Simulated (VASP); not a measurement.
Wanted: the native input for a VASP 6.6.1 run.

```yaml
Task: single point
Functional: PBE
Potentials_or_basis: VASP PAW PBE potentials, release 64 (Al, O)
Cutoff: 520 eV
k_mesh: 4 × 4 × 4
Occupations: gaussian, width 0.02 eV
Spin: no spin polarisation
Dipole_correction: no
Further_INCAR_settings: ALGO = Normal; EDIFF = 1e-06; NBANDS = 35
```

The structure of Al2O3 lies in POSCAR:

```
Al2O3
1.0
   -4.7554258845      4.7554258845      4.7554258845
    4.7554258845     -4.7554258845      4.7554258845
    4.7554258845      4.7554258845     -4.7554258845
Al O
4 6
Direct
    0.7407154860      0.7407154860      0.7407154860
    0.5000000000      0.0000000000      0.7592845140
    0.0000000000      0.7592845140      0.5000000000
    0.7592845140      0.5000000000      0.0000000000
    0.6094146419      0.8594146419      0.7500000000
    0.8594146419      0.7500000000      0.6094146419
    0.7500000000      0.6094146419      0.8594146419
    0.2500000000      0.8905853581      0.6405853581
    0.6405853581      0.2500000000      0.8905853581
    0.8905853581      0.6405853581      0.2500000000
```

The cell was generated, and may not be a known phase.

One way to write it, as run:

INCAR

```
ALGO = Normal
EDIFF = 1E-6
ENCUT = 520
GGA = PE
ISIF = 2
ISMEAR = 0
LASPH = T
LCHARG = T
LELF = T
LREAL = F
LVHAR = T
LWAVE = F
NBANDS = 35
NELM = 60
PREC = Accurate
SIGMA = 0.02
```

KPOINTS

```
k-points
0
Gamma
  4 4 4
```

Potentials or basis: VASP PAW PBE potentials, release 64 (Al, O).

Launch:

```sh
$ cat potpaw_PBE.64/Al/POTCAR potpaw_PBE.64/O/POTCAR > POTCAR
$ mpirun -np 1 vasp_std > vasp.out
```

It gave:

* Pressure: 0.0 GPa
* Largest force: 0.006 eV/Å
* Band gap on the k mesh: 4.01 eV (least direct gap 4.19 eV)

It took 2.5 min on 1 thread of Intel(R) Xeon(R) Platinum 8488C (Sapphire Rapids), on a shared host, peak memory 0.59 GiB.
